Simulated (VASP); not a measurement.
# In3GaSb2N2 (P1) in VASP: single point with PBE

Aim: the single point of In3GaSb2N2 with PBE.

Everything below comes from runs of VASP 6.6.1. Logs are shortened: lines on timing, memory, paths and dates and some standing lists are left out, and cuts for length are marked.

### 1 The cell of the first run

The typed cell holds 8 atoms: a = 3.318 Å, b = 3.317 Å, c = 18.202 Å, α = 89.98°, β = 90.01°, γ = 59.99°.

### 2 Single point, PBE

Contents of INCAR:

```
SYSTEM = In3GaSb2N2
ALGO = Normal
EDIFF = 1E-6
ENCUT = 520
GGA = PE
ISIF = 2
ISMEAR = 0
LASPH = .True.
LCHARG = .False.
LREAL = .False.
LWAVE = .False.
NBANDS = 46
NELM = 100
PREC = Accurate
SIGMA = 0.2
```

Contents of KPOINTS:

```
k-points
0
Gamma
  8 8 2
  0 0 0
```

Contents of POSCAR:

```
In3GaSb2N2
1.0
   -3.3183073355     -0.0063662736      0.0083579839
   -1.6535375339     -2.8760296328      0.0036744797
    0.0494575397     -0.0137199875     18.2022498325
In Ga Sb N
3 1 2 2
Direct
    0.4085244013      0.1981768346      0.4782602455
    0.4173501155      0.1984328622      0.8197153957
    0.4183988621      0.1967467865      0.1318416043
    0.0845889707      0.8644060117      0.9758716550
    0.4186247667      0.1974067316      0.3081643984
    0.4168529855      0.1991139912      0.6596710046
    0.0841004472      0.8650604548      0.8682993914
    0.4182261176      0.1973229938      0.0081763049
```

Potentials or basis: VASP PAW PBE potentials, release 64 (In_d, Ga_d, Sb, N).

The run is started by

```sh
$ cat potpaw_PBE.64/In_d/POTCAR potpaw_PBE.64/Ga_d/POTCAR potpaw_PBE.64/Sb/POTCAR potpaw_PBE.64/N/POTCAR > POTCAR
$ mpirun -np 1 vasp_std > vasp.out
```

OUTCAR:

```text
SYSTEM = In3GaSb2N2
   EDIFF = 1E-6
   ENCUT = 520
   GGA = PE
   ISIF = 2
   ISMEAR = 0
   LASPH = .True.
   LREAL = .False.
   NELM = 100
   PREC = Accurate

 ion  position               nearest neighbor table
   1  0.409  0.198  0.478-   5 3.10   6 3.30
   2  0.417  0.198  0.820-   7 2.11   7 2.11   7 2.11   6 2.91   4 3.43   4 3.43   4 3.43
   3  0.418  0.197  0.132-   8 2.25   5 3.21   4 3.42   4 3.42   4 3.43
   4  0.085  0.864  0.976-   7 1.96   8 2.00   8 2.00   8 2.00   3 3.42   3 3.42   3 3.43   2 3.43
                             2 3.43   2 3.43
   5  0.419  0.197  0.308-   1 3.10   3 3.21
   6  0.417  0.199  0.660-   2 2.91   1 3.30
   7  0.084  0.865  0.868-   4 1.96   2 2.11   2 2.11   2 2.11
   8  0.418  0.197  0.008-   4 2.00   4 2.00   4 2.00   3 2.25

  LATTYP: Found a triclinic cell.
 ALAT       =     3.3175967541
 B/A-ratio  =     0.9999681138
 C/A-ratio  =     5.4865987470
 COS(alpha) =     0.0004067660
 COS(beta)  =     0.0006037105
 COS(gamma) =     0.4997648268

  Lattice vectors:

 A1 = (  -1.6647698016,   2.8696633592,   0.0046835042)
 A2 = (   1.6535375339,   2.8760296328,  -0.0036744797)
 A3 = (  -0.0494575397,   0.0137199875, -18.2022498325)

Analysis of symmetry for initial positions (statically):
=====================================================================
 Subroutine PRICEL returns:
 Original cell was already a primitive cell.

 Routine SETGRP: Setting up the symmetry group for a
 triclinic supercell.

 Subroutine GETGRP returns: Found  1 space group operations
 (whereof  1 operations were pure point group operations)
 out of a pool of  2 trial point group operations.

The static configuration has the point symmetry C_1 .

Analysis of symmetry for dynamics (positions and initial velocities):
=====================================================================
 Subroutine PRICEL returns:
 Original cell was already a primitive cell.

 Routine SETGRP: Setting up the symmetry group for a
 triclinic supercell.

 Subroutine GETGRP returns: Found  1 space group operations
 (whereof  1 operations were pure point group operations)
 out of a pool of  2 trial point group operations.

The dynamic configuration has the point symmetry C_1 .

 Subroutine INISYM returns: Found  1 space group operations
 (whereof  1 operations are pure point group operations),
 and found     1 'primitive' translations

----------------------------------------------------------------------------------------

                                     Primitive cell

  volume of cell :     173.5237

  direct lattice vectors                    reciprocal lattice vectors
    -3.318307336 -0.006366274  0.008357984    -0.301688845  0.173453471  0.000950463
    -1.653537534 -2.876029633  0.003674480     0.000667147 -0.348085469 -0.000264183
     0.049457540 -0.013719987 18.202249833     0.000138393 -0.000009377  0.054937881

  length of vectors
     3.318323968  3.317490969 18.202322194     0.347998806  0.348086209  0.054938056

  position of ions in fractional coordinates (direct lattice)
     0.408524401  0.198176835  0.478260246
     0.417350115  0.198432862  0.819715396
     0.418398862  0.196746787  0.131841604
     0.084588971  0.864406012  0.975871655
     0.418624767  0.197406732  0.308164398
     0.416852986  0.199113991  0.659671005
     0.084100447  0.865060455  0.868299391
     0.418226118  0.197322994  0.008176305

  ion indices of the primitive-cell ions
   primitive index   ion index
                 1           1
                 2           2
                 3           3
                 4           4
                 5           5
                 6           6
                 7           7
                 8           8

[... 23 lines left out ...]
|           W    W    AA    RRRRR   N    N  II  N    N   GGGG   !!!           |
|           W    W   A  A   R    R  NN   N  II  NN   N  G    G  !!!           |
|           W    W  A    A  R    R  N N  N  II  N N  N  G       !!!           |
|           W WW W  AAAAAA  RRRRR   N  N N  II  N  N N  G  GGG   !            |
|           WW  WW  A    A  R   R   N   NN  II  N   NN  G    G                |
|           W    W  A    A  R    R  N    N  II  N    N   GGGG   !!!           |
|                                                                             |
|     Your reciprocal lattice and k-lattice belong to different lattice       |
|     classes:                                                                |
|                                                                             |
|        The reciprocal lattice is base-centered monoclinic,                  |
|        whereas your k-lattice is triclinic.                                 |
|                                                                             |
|     Results are often still useful ...                                      |
|                                                                             |
 -----------------------------------------------------------------------------

 Subroutine IBZKPT returns following result:
 ===========================================

 Found     68 irreducible k-points:

 Following reciprocal coordinates:
            Coordinates               Weight
  0.000000  0.000000  0.000000      1.000000
  0.125000 -0.000000  0.000000      2.000000
 -0.125000 -0.125000  0.000000      2.000000
  0.250000 -0.000000  0.000000      2.000000
 -0.250000 -0.250000  0.000000      2.000000
  0.375000  0.000000  0.000000      2.000000
[... 16 lines left out ...]
  0.500000  0.250000  0.000000      2.000000
 -0.375000  0.250000 -0.000000      2.000000
 [... further k-points ...]
   k-points           NKPTS =     68   k-points in BZ     NKDIM =     68   number of bands    NBANDS=     46
   number of dos      NEDOS =    301   number of ions     NIONS =      8
   total plane-waves  NPLWV = 109760
   dimension x,y,z NGX =    28 NGY =   28 NGZ =  140
   dimension x,y,z NGXF=    56 NGYF=   56 NGZF=  280
   ions per type =               3   1   2   2
   NGX,Y,Z   is equivalent  to a cutoff of  14.03, 14.03, 12.79 a.u.
   NGXF,Y,Z  is equivalent  to a cutoff of  28.06, 28.06, 25.57 a.u.
 SYSTEM =  In3GaSb2N2
   PREC   = accura    normal or accurate (medium, high low for compatibility)
   ISTART =      0    job   : 0-new  1-cont  2-samecut
   ICHARG =      2    charge: 1-file 2-atom 10-const
   ISPIN  =      1    spin polarized calculation?
   LNONCOLLINEAR =      F non collinear calculations
   LSORBIT =      F    spin-orbit coupling
   LASPH  =      T    aspherical Exc in radial PAW
   ENCUT  =  520.0 eV  38.22 Ry    6.18 a.u.   6.17  6.17 33.84*2*pi/ulx,y,z
   NELM   =    100;   NELMIN=  2; NELMDL= -5     # of ELM steps
   EDIFF  = 0.1E-05   stopping-criterion for ELM
   LREAL  =      F    real-space projection
   EDIFFG = 0.1E-04   stopping-criterion for IOM
   NSW    =      0    number of steps for IOM
   IBRION =     -1    ionic relax: 0-MD 1-quasi-New 2-CG
   NFREE  =      0    steps in history (QN), initial steepest desc. (CG)
   ISIF   =      2    stress and relaxation
   ISYM   =      2    0-nonsym 1-usesym 2-fastsym
   POTIM  = 0.5000    time-step for ionic-motion
   TEBEG  =    0.0;   TEEND  =   0.0 temperature during run
   PSTRESS=    0.0 pullay stress
   NELECT =      72.0000    total number of electrons
   NUPDOWN=      -1.0000    fix difference up-down
   EMIN   =  10.00;   EMAX   =-10.00  energy-range for DOS
   EFERMI =   0.00;   METHOD = LEGACY
   ISMEAR =     0;   SIGMA  =   0.20  broadening in eV -4-tet -1-fermi 0-gaus
   EFERMI_NEDOS =   21; number of points for ismear=-14 and -15
   IALGO  =     38    algorithm
   IMIX   =      4    mixing-type and parameters
     AMIX     =   0.40;   BMIX     =  1.00
     AMIX_MAG =   1.60;   BMIX_MAG =  1.00
  volume/ion in A,a.u.               =      21.69       146.37
  Fermi-wavevector in a.u.,A,eV,Ry     =   1.221048  2.307446 20.285719  1.490958
  Thomas-Fermi vector in A             =   2.356244
   LORBIT       =      0    0 simple, 1 ext, 2 COOP (PROOUT), +10 PAW based schemes
   GGA     = PE    functional components
   LHFCALC =     F    Hartree Fock is set to
   AEXX    =    0.0000 exact exchange contribution
   IVDW    =     0    specifies the selected vdW correction
   LEPSILON=     F    determine dielectric tensor
   LRPA    =     F    only Hartree local field effects (RPA)
 non-spin polarized calculation
 Gauss-broadening in eV      SIGMA  =   0.20
  energy-cutoff  :      520.00
  volume of cell :      173.52
 maximum number of plane-waves:      4708
 NGX is ok and might be reduce to    28

 number of electron      71.9999999 magnetization

 Free energy of the ion-electron system (eV)
  ---------------------------------------------------
  ext. energy  EPLUGINS =         0.00000000
  ---------------------------------------------------
  free energy    TOTEN  =       -35.33555634 eV

  energy without entropy =      -35.27491846  energy(sigma->0) =      -35.30523740

 E-fermi :   6.4362     XC(G=0): -10.1005

 val. band max:        6.3957519544   @ k =  -0.2500   0.3750   0.5000
 cond. band min:       6.4592781084   @ k =   0.2500   0.5000  -0.0000
 fundamental gap:      0.0635261540
 Fermi energy:         6.4362498569

 k-point     1 :       0.0000    0.0000    0.0000
  band No.  band energies     occupation
      1      -9.1791      2.00000
      2      -8.9092      2.00000
      3      -8.0570      2.00000
      4      -7.9571      2.00000
      5      -7.9566      2.00000
      6      -7.8507      2.00000
[... 1165 lines left out ...]
     45      11.3547      0.00000
     46      11.4647      0.00000

 [... further k-points ...]

------------------------ aborting loop because EDIFF is reached ----------------------------------------

  FORCE on cell =-STRESS in cart. coord.  units (eV):
  Direction    XX          YY          ZZ          XY          YZ          ZX
  --------------------------------------------------------------------------------------
  -------------------------------------------------------------------------------------
  Total        0.0106855      0.0183942     -0.0032671      0.0016358      0.0021986      0.0032755
  in kB        0.0986614      0.1698374     -0.0301655      0.0151035      0.0202999      0.0302430
  external PRESSURE =       0.0794444 kB  Pullay stress =       0.0000000 kB

 VOLUME and BASIS-vectors are now :
 -----------------------------------------------------------------------------
  energy-cutoff  :      520.00
  volume of cell :      173.52
      direct lattice vectors                 reciprocal lattice vectors
    -3.318307336 -0.006366274  0.008357984    -0.301688845  0.173453471  0.000950463
    -1.653537534 -2.876029633  0.003674480     0.000667147 -0.348085469 -0.000264183
     0.049457540 -0.013719987 18.202249833     0.000138393 -0.000009377  0.054937881

 POSITION                                       TOTAL-FORCE (eV/Angst)
 -----------------------------------------------------------------------------------
     -1.65965     -0.57912      8.70956        -0.001706     -0.000132      0.007669
     -1.67247     -0.58460     14.92488        -0.000487     -0.000708     -0.029528
     -1.70718     -0.57032      2.40403         0.000077     -0.000530      0.031638
     -1.66176     -2.49998     17.76694        -0.001409      0.005750     -0.023383
     -1.70030     -0.57464      5.61351         0.000779      0.000044     -0.006680
     -1.67986     -0.58436     12.01171         0.000156      0.000634     -0.008577
     -1.66654     -2.50039     15.80888         0.000894      0.001838      0.026048
     -1.71368     -0.57028      0.15305         0.001697     -0.006895      0.002813
 -----------------------------------------------------------------------------------
    total drift:                               -0.000007     -0.000113      0.002912

  FREE ENERGIE OF THE ION-ELECTRON SYSTEM (eV)
  ---------------------------------------------------
  free  energy   TOTEN  =       -35.3355563386 eV

  energy  without entropy=      -35.2749184634  energy(sigma->0) =      -35.30523740
```

It took 19 min on 1 thread of AMD EPYC 7R43 (Zen 3), shared host; peak memory 0.64 GiB.

Results:

| Quantity | Value |
| --- | --- |
| Free energy | -35.3356 eV |
| Pressure | 0.0 GPa |
| Largest force | 0.032 eV/Å |
| Band gap on the k mesh | zero (bands 36 and 37 overlap by 3.75 eV) |

Forces in eV/Å, atoms in the order of the input:
```
In  -0.002  0.000  0.008
In   0.000 -0.001 -0.030
In   0.000 -0.001  0.032
Ga  -0.001  0.006 -0.023
Sb   0.001  0.000 -0.007
Sb   0.000  0.001 -0.009
N    0.001  0.002  0.026
N    0.002 -0.007  0.003
```

Caveat: spin-orbit coupling is left out, which moves the levels of the heavy elements.

The gap in the log of VASP goes by the Fermi energy; the results here count the filled bands.